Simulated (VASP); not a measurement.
Set up this calculation in VASP 6.6.1, as the native input.

```
Task                    : density of states
Functional              : PBE
Potentials or basis     : VASP PAW PBE potentials, release 64 (Eu, S)
Cutoff                  : 520 eV
k mesh                  : 10 × 10 × 10
Occupations             : gaussian, width 0.05 eV
Spin                    : collinear spin, ferromagnetic start
Starting moments        : [7.4, 0.0] μB
Dipole correction       : no
k mesh for the DOS      : 15 × 15 × 15
Occupations for the DOS : tetrahedron
Further INCAR settings  : ALGO = Normal; EDIFF = 1e-06; NBANDS = 22
```

Crystal: EuS.

```xyz
2
Lattice="0.0000 2.9252 2.9252 2.9252 0.0000 2.9252 2.9252 2.9252 0.0000" Properties=species:S:1:pos:R:3 pbc="T T T"
Eu    0.0000    0.0000    0.0000
S     2.9252    2.9252    2.9252
```

These files were run (other wordings do the same):

POSCAR

```
EuS
1.0
    0.0000000000      2.9252338572      2.9252338572
    2.9252338572      0.0000000000      2.9252338572
    2.9252338572      2.9252338572      0.0000000000
Eu S
1 1
Direct
    0.0000000000      0.0000000000      0.0000000000
    0.5000000000      0.5000000000      0.5000000000
```

INCAR.step1

```
  PREC = Accurate
  ENCUT = 520
  EDIFF = 1E-6
  ISMEAR = 0
  SIGMA = 0.05
  LREAL = F
  LASPH = T
  NELM = 200
  ALGO = Normal
  ISIF = 2
  LWAVE = F
  LCHARG = T
  ISPIN = 2
  MAGMOM = 7.4 0
  LMAXMIX = 6
  GGA = PE
  NBANDS = 22
  GGA_COMPAT = F
  NEDOS = 2001
  LORBIT = 11
```

KPOINTS.step1

```
regular mesh
0
Gamma
  10 10 10
```

INCAR.step2

```
  PREC = Accurate
  ENCUT = 520
  EDIFF = 1E-6
  ISMEAR = -5
  SIGMA = 0.05
  LREAL = F
  LASPH = T
  NELM = 200
  ALGO = Normal
  ISIF = 2
  LWAVE = F
  LCHARG = F
  ISPIN = 2
  MAGMOM = 7.4 0
  LORBIT = 11
  LMAXMIX = 6
  GGA = PE
  NBANDS = 22
  NEDOS = 1001
  ICHARG = 11
  GGA_COMPAT = F
```

KPOINTS.step2

```
regular mesh
0
Gamma
  15 15 15
```

Potentials or basis: VASP PAW PBE potentials, release 64 (Eu, S).

The run is started by

```console
$ cat potpaw_PBE.64/Eu/POTCAR potpaw_PBE.64/S/POTCAR > POTCAR
$ cp INCAR.step1 INCAR
$ cp KPOINTS.step1 KPOINTS
$ mpirun -np 1 vasp_std > vasp.out
$ cp INCAR.step2 INCAR
$ cp KPOINTS.step2 KPOINTS
$ mpirun -np 1 vasp_std > vasp.out
```

Results of the run:

```
Net moment                                            : 6.97 μB per cell
Site moments                                          : Eu +6.57; S -0.08 μB
Valence electrons inside the program's atomic spheres : Eu 14.76; S 3.76
```

Caveat: spin-orbit coupling is left out, which moves the levels of the heavy elements; a cell with one magnetic atom can't hold antiferromagnetic order, which such compounds often take; without U or exact exchange the f levels are misplaced, which can close gaps and shift moments and volumes.

It took 2 min on 1 thread of Intel(R) Xeon(R) 6975P-C (Granite Rapids), on a shared host, peak memory 0.36 GiB.
